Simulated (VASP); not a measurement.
# La (P6_3/mmc) in VASP: single point with LDA

Aim: the single point of La with LDA.

Program: VASP 6.6.1. These are calculated values, not measurements. Logs are shortened: lines on timing, memory, paths and dates and some standing lists are left out, and cuts for length are marked.

### Step 1. The cell of the first run

Symmetry: P6_3/mmc, No. 194, hexagonal system. The conventional cell has a = 3.142 Å, b = 3.142 Å, c = 5.350 Å, α = 90.00°, β = 90.00°, γ = 120.00°. La (site symmetry -6m2) has 12 La at 3.14 to 3.23 Å within 4.1 Å.

### Step 2. Single point, LDA (22.88 Å³/atom)

The input, INCAR:

```
SYSTEM = La
ALGO = Normal
EDIFF = 1E-7
ENCUT = 520
ISIF = 2
ISMEAR = -1
LASPH = .True.
LCHARG = .True.
LELF = .True.
LREAL = .False.
LVHAR = .True.
LWAVE = .False.
NBANDS = 18
NELM = 60
PREC = Accurate
SIGMA = 0.08
```

The input, KPOINTS:

```
k-points
0
Gamma
  12 12 7
  0 0 0
```

The input, POSCAR:

```
La
1.0
    3.1424276068      0.0000000000      0.0000000000
   -1.5712138034      2.7214221371      0.0000000000
    0.0000000000      0.0000000000      5.3503136085
La
2
Direct
    0.3333333333      0.6666666667      0.2500000000
    0.6666666667      0.3333333333      0.7500000000
```

Potentials or basis: VASP PAW LDA potentials, release 64 (La).

Run with:

```sh
$ cat potpaw_LDA.64/La/POTCAR > POTCAR
$ mpirun -np 1 vasp_std > vasp.out
```

OUTCAR:

```text
SYSTEM = La
   EDIFF = 1E-7
   ENCUT = 520
   ISIF = 2
   ISMEAR = -1
   LASPH = .True.
   LREAL = .False.
   NELM = 60
   PREC = Accurate

 ion  position               nearest neighbor table
   1  0.333  0.667  0.250-   2 3.23   2 3.23   2 3.23   2 3.23   2 3.23   2 3.23
   2  0.667  0.333  0.750-   1 3.23   1 3.23   1 3.23   1 3.23   1 3.23   1 3.23

  LATTYP: Found a hexagonal cell.
 ALAT       =     3.1424276068
 C/A-ratio  =     1.7026052078

  Lattice vectors:

 A1 = (   3.1424276068,   0.0000000000,   0.0000000000)
 A2 = (  -1.5712138034,   2.7214221371,   0.0000000000)
 A3 = (   0.0000000000,   0.0000000000,   5.3503136085)

Analysis of symmetry for initial positions (statically):
=====================================================================
 Subroutine PRICEL returns:
 Original cell was already a primitive cell.

 Routine SETGRP: Setting up the symmetry group for a
 hexagonal supercell.

 Subroutine GETGRP returns: Found 24 space group operations
 (whereof 12 operations were pure point group operations)
 out of a pool of 24 trial point group operations.

The static configuration has the point symmetry D_3d.
 The point group associated with its full space group is D_6h.

Analysis of symmetry for dynamics (positions and initial velocities):
=====================================================================
 Subroutine PRICEL returns:
 Original cell was already a primitive cell.

 Routine SETGRP: Setting up the symmetry group for a
 hexagonal supercell.

 Subroutine GETGRP returns: Found 24 space group operations
 (whereof 12 operations were pure point group operations)
 out of a pool of 24 trial point group operations.

The dynamic configuration has the point symmetry D_3d.
 The point group associated with its full space group is D_6h.

 Subroutine INISYM returns: Found 24 space group operations
 (whereof 12 operations are pure point group operations),
 and found     1 'primitive' translations

----------------------------------------------------------------------------------------

                                     Primitive cell

  volume of cell :      45.7552

  direct lattice vectors                    reciprocal lattice vectors
     3.142427607  0.000000000  0.000000000     0.318225310  0.183727469  0.000000000
    -1.571213803  2.721422137  0.000000000     0.000000000  0.367454937  0.000000000
     0.000000000  0.000000000  5.350313608     0.000000000  0.000000000  0.186904932

  length of vectors
     3.142427607  3.142427607  5.350313608     0.367454937  0.367454937  0.186904932

  position of ions in fractional coordinates (direct lattice)
     0.333333333  0.666666667  0.250000000
     0.666666667  0.333333333  0.750000000

  ion indices of the primitive-cell ions
   primitive index   ion index
                 1           1
                 2           2

----------------------------------------------------------------------------------------

 KPOINTS: k-points

Automatic generation of k-mesh.
 Grid dimensions read from file:
 generate k-points for:   12   12    7

 Generating k-lattice:

  Cartesian coordinates                     Fractional coordinates (reciprocal lattice)
     0.026518776  0.015310622  0.000000000     0.083333333  0.000000000  0.000000000
     0.000000000  0.030621245  0.000000000     0.000000000  0.083333333  0.000000000
     0.000000000  0.000000000  0.026700705     0.000000000  0.000000000  0.142857143

  Length of vectors
     0.030621245  0.030621245  0.026700705

  Shift w.r.t. Gamma in fractional coordinates (k-lattice)
     0.000000000  0.000000000  0.000000000

 Subroutine IBZKPT returns following result:
 ===========================================

 Found     76 irreducible k-points:

 Following reciprocal coordinates:
            Coordinates               Weight
  0.000000  0.000000  0.000000      1.000000
  0.083333  0.000000  0.000000      6.000000
  0.166667  0.000000  0.000000      6.000000
  0.250000  0.000000  0.000000      6.000000
  0.333333  0.000000  0.000000      6.000000
  0.416667  0.000000  0.000000      6.000000
[... 16 lines left out ...]
  0.250000  0.000000  0.142857     12.000000
  0.333333  0.000000  0.142857     12.000000
 [... further k-points ...]
   k-points           NKPTS =     76   k-points in BZ     NKDIM =     76   number of bands    NBANDS=     18
   number of dos      NEDOS =    301   number of ions     NIONS =      2
   total plane-waves  NPLWV =  23040
   dimension x,y,z NGX =    24 NGY =   24 NGZ =   40
   dimension x,y,z NGXF=    48 NGYF=   48 NGZF=   80
   ions per type =               2
   NGX,Y,Z   is equivalent  to a cutoff of  12.70, 12.70, 12.43 a.u.
   NGXF,Y,Z  is equivalent  to a cutoff of  25.39, 25.39, 24.86 a.u.
 SYSTEM =  La
   PREC   = accura    normal or accurate (medium, high low for compatibility)
   ISTART =      0    job   : 0-new  1-cont  2-samecut
   ICHARG =      2    charge: 1-file 2-atom 10-const
   ISPIN  =      1    spin polarized calculation?
   LNONCOLLINEAR =      F non collinear calculations
   LSORBIT =      F    spin-orbit coupling
   LASPH  =      T    aspherical Exc in radial PAW
   ENCUT  =  520.0 eV  38.22 Ry    6.18 a.u.   5.84  5.84  9.95*2*pi/ulx,y,z
   NELM   =     60;   NELMIN=  2; NELMDL= -5     # of ELM steps
   EDIFF  = 0.1E-06   stopping-criterion for ELM
   LREAL  =      F    real-space projection
   EDIFFG = 0.1E-05   stopping-criterion for IOM
   NSW    =      0    number of steps for IOM
   IBRION =     -1    ionic relax: 0-MD 1-quasi-New 2-CG
   NFREE  =      0    steps in history (QN), initial steepest desc. (CG)
   ISIF   =      2    stress and relaxation
   ISYM   =      2    0-nonsym 1-usesym 2-fastsym
   POTIM  = 0.5000    time-step for ionic-motion
   TEBEG  =    0.0;   TEEND  =   0.0 temperature during run
   PSTRESS=    0.0 pullay stress
   NELECT =      22.0000    total number of electrons
   NUPDOWN=      -1.0000    fix difference up-down
   EMIN   =  10.00;   EMAX   =-10.00  energy-range for DOS
   EFERMI =   0.00;   METHOD = LEGACY
   ISMEAR =    -1;   SIGMA  =   0.08  broadening in eV -4-tet -1-fermi 0-gaus
   EFERMI_NEDOS =   21; number of points for ismear=-14 and -15
   IALGO  =     38    algorithm
   IMIX   =      4    mixing-type and parameters
     AMIX     =   0.40;   BMIX     =  1.00
     AMIX_MAG =   1.60;   BMIX_MAG =  1.00
  volume/ion in A,a.u.               =      22.88       154.39
  Fermi-wavevector in a.u.,A,eV,Ry     =   1.282534  2.423638 22.380137  1.644894
  Thomas-Fermi vector in A             =   2.414840
   LORBIT       =      0    0 simple, 1 ext, 2 COOP (PROOUT), +10 PAW based schemes
   GGA     = CA    functional components
   LHFCALC =     F    Hartree Fock is set to
   AEXX    =    0.0000 exact exchange contribution
   IVDW    =     0    specifies the selected vdW correction
   LEPSILON=     F    determine dielectric tensor
   LRPA    =     F    only Hartree local field effects (RPA)
 non-spin polarized calculation
  energy-cutoff  :      520.00
  volume of cell :       45.76
 maximum number of plane-waves:      1249
 NGX is ok and might be reduce to    24
   NGX = 11   NGY = 11   NGZ = 19

 number of electron      21.9999997 magnetization

 Free energy of the ion-electron system (eV)
  ---------------------------------------------------
  ext. energy  EPLUGINS =         0.00000000
  ---------------------------------------------------
  free energy    TOTEN  =       -10.34916650 eV

  energy without entropy =      -10.29633798  energy(sigma->0) =      -10.32275224

 E-fermi :  13.5136     XC(G=0): -11.9001

 val. band max:       13.5041111363   @ k =   0.0833   0.0833   0.4286
 cond. band min:      13.5151174322   @ k =   0.2500   0.2500   0.1429
 fundamental gap:      0.0110062959
 Fermi energy:        13.5135616545

 k-point     1 :       0.0000    0.0000    0.0000
  band No.  band energies     occupation
      1     -19.4832      2.00000
      2     -18.5189      2.00000
      3      -5.0717      2.00000
      4      -0.7508      2.00000
      5      -0.7508      2.00000
      6      -0.5570      2.00000
[... 10 lines left out ...]
     17      15.7617      0.00000
     18      15.8148      0.00000

 k-point     2 :       0.0833    0.0000    0.0000
  band No.  band energies     occupation
      1     -19.4222      2.00000
      2     -18.4786      2.00000
      3      -4.9845      2.00000
      4      -1.1134      2.00000
      5      -0.8552      2.00000
      6      -0.5824      2.00000
[... 10 lines left out ...]
     17      15.7447      0.00000
     18      15.8651      0.00000

 k-point     3 :       0.1667    0.0000    0.0000
  band No.  band energies     occupation
      1     -19.2478      2.00000
      2     -18.3685      2.00000
      3      -4.7296      2.00000
      4      -2.0108      2.00000
      5      -1.4147      2.00000
      6      -1.1137      2.00000
[... 10 lines left out ...]
     17      15.5709      0.00000
     18      16.0539      0.00000

 k-point     4 :       0.2500    0.0000    0.0000
  band No.  band energies     occupation
      1     -18.9881      2.00000
      2     -18.2201      2.00000
      3      -4.3298      2.00000
      4      -3.0833      2.00000
      5      -2.4331      2.00000
      6      -1.4264      2.00000
[... 10 lines left out ...]
     17      16.1775      0.00000
     18      16.2840      0.00000

 k-point     5 :       0.3333    0.0000    0.0000
  band No.  band energies     occupation
      1     -18.6921      2.00000
      2     -18.0821      2.00000
      3      -4.0386      2.00000
      4      -3.8311      2.00000
      5      -3.3600      2.00000
      6      -1.7080      2.00000
[... 10 lines left out ...]
     17      16.2628      0.00000
     18      16.3195      0.00000

 k-point     6 :       0.4167    0.0000    0.0000
  band No.  band energies     occupation
      1     -18.4337      2.00000
      2     -18.0042      2.00000
      3      -4.6850      2.00000
      4      -4.0024      2.00000
      5      -3.3304      2.00000
      6      -1.8995      2.00000
[... 10 lines left out ...]
     17      16.0233      0.00000
     18      16.1742      0.00000

 k-point     7 :       0.5000    0.0000    0.0000
  band No.  band energies     occupation
      1     -18.3200      2.00000
      2     -17.9905      2.00000
      3      -4.9126      2.00000
      4      -4.2324      2.00000
      5      -3.0748      2.00000
      6      -1.9670      2.00000
[... 10 lines left out ...]
     17      16.0309      0.00000
     18      16.1146      0.00000

 k-point     8 :       0.0833    0.0833    0.0000
  band No.  band energies     occupation
      1     -19.3044      2.00000
      2     -18.4034      2.00000
      3      -4.8133      2.00000
      4      -1.6682      2.00000
      5      -1.3436      2.00000
      6      -0.8686      2.00000
[... 10 lines left out ...]
     17      15.8484      0.00000
     18      15.9343      0.00000
[... 229 lines left out ...]
     17      15.7327      0.00000
     18      16.1191      0.00000

 k-point    20 :       0.0000    0.0000    0.1429
  band No.  band energies     occupation
      1     -19.4413      2.00000
      2     -18.5738      2.00000
      3      -4.8856      2.00000
      4      -0.8501      2.00000
      5      -0.7265      2.00000
      6      -0.7265      2.00000
[... 10 lines left out ...]
     17      15.6449      0.00000
     18      15.8958      0.00000

 k-point    21 :       0.0833    0.0000    0.1429
  band No.  band energies     occupation
      1     -19.3810      2.00000
      2     -18.5322      2.00000
      3      -4.8048      2.00000
      4      -1.0868      2.00000
      5      -0.9379      2.00000
      6      -0.8283      2.00000
[... 10 lines left out ...]
     17      15.7175      0.00000
     18      15.9353      0.00000

 k-point    22 :       0.1667    0.0000    0.1429
  band No.  band energies     occupation
      1     -19.2091      2.00000
      2     -18.4178      2.00000
      3      -4.5738      2.00000
      4      -1.9676      2.00000
      5      -1.5640      2.00000
      6      -1.0814      2.00000
[... 10 lines left out ...]
     17      15.6337      0.00000
     18      16.0171      0.00000

 k-point    23 :       0.2500    0.0000    0.1429
  band No.  band energies     occupation
      1     -18.9536      2.00000
      2     -18.2622      2.00000
      3      -4.2489      2.00000
      4      -2.9856      2.00000
      5      -2.5402      2.00000
      6      -1.3891      2.00000
[... 10 lines left out ...]
     17      15.9973      0.00000
     18      16.1727      0.00000

 k-point    24 :       0.3333    0.0000    0.1429
  band No.  band energies     occupation
      1     -18.6639      2.00000
      2     -18.1145      2.00000
      3      -4.2466      2.00000
      4      -3.5879      2.00000
      5      -3.3371      2.00000
      6      -1.6673      2.00000
[... 10 lines left out ...]
     17      15.9272      0.00000
     18      16.2291      0.00000

 [... further k-points ...]

------------------------ aborting loop because EDIFF is reached ----------------------------------------

  FORCE on cell =-STRESS in cart. coord.  units (eV):
  Direction    XX          YY          ZZ          XY          YZ          ZX
  --------------------------------------------------------------------------------------
  -------------------------------------------------------------------------------------
  Total        4.7479828      4.7479828      4.7643035      0.0000000     -0.0000000      0.0000000
  in kB      166.2567497    166.2567497    166.8282399      0.0000000     -0.0000000      0.0000000
  external PRESSURE =     166.4472465 kB  Pullay stress =       0.0000000 kB

 VOLUME and BASIS-vectors are now :
 -----------------------------------------------------------------------------
  energy-cutoff  :      520.00
  volume of cell :       45.76
      direct lattice vectors                 reciprocal lattice vectors
     3.142427607  0.000000000  0.000000000     0.318225310  0.183727469  0.000000000
    -1.571213803  2.721422137  0.000000000     0.000000000  0.367454937  0.000000000
     0.000000000  0.000000000  5.350313608     0.000000000  0.000000000  0.186904932

 POSITION                                       TOTAL-FORCE (eV/Angst)
 -----------------------------------------------------------------------------------
     -0.00000      1.81428      1.33758        -0.000000      0.000000      0.000000
      1.57121      0.90714      4.01274         0.000000      0.000000      0.000000
 -----------------------------------------------------------------------------------
    total drift:                               -0.000000      0.000000     -0.000000

  FREE ENERGIE OF THE ION-ELECTRON SYSTEM (eV)
  ---------------------------------------------------
  free  energy   TOTEN  =       -10.3491664989 eV

  energy  without entropy=      -10.2963379848  energy(sigma->0) =      -10.32275224
```

It took 47 s on 1 thread of Intel Xeon Platinum 8488C (Sapphire Rapids), shared host; peak memory 0.19 GiB.

Results:

```
Free energy            : -10.3492 eV
Pressure               : 16.6 GPa
Band gap on the k mesh : zero (bands 11 and 12 overlap by 2.42 eV)
```

Caveat: the cell stands under pressure; spin-orbit coupling is left out, which moves the levels of the heavy elements.
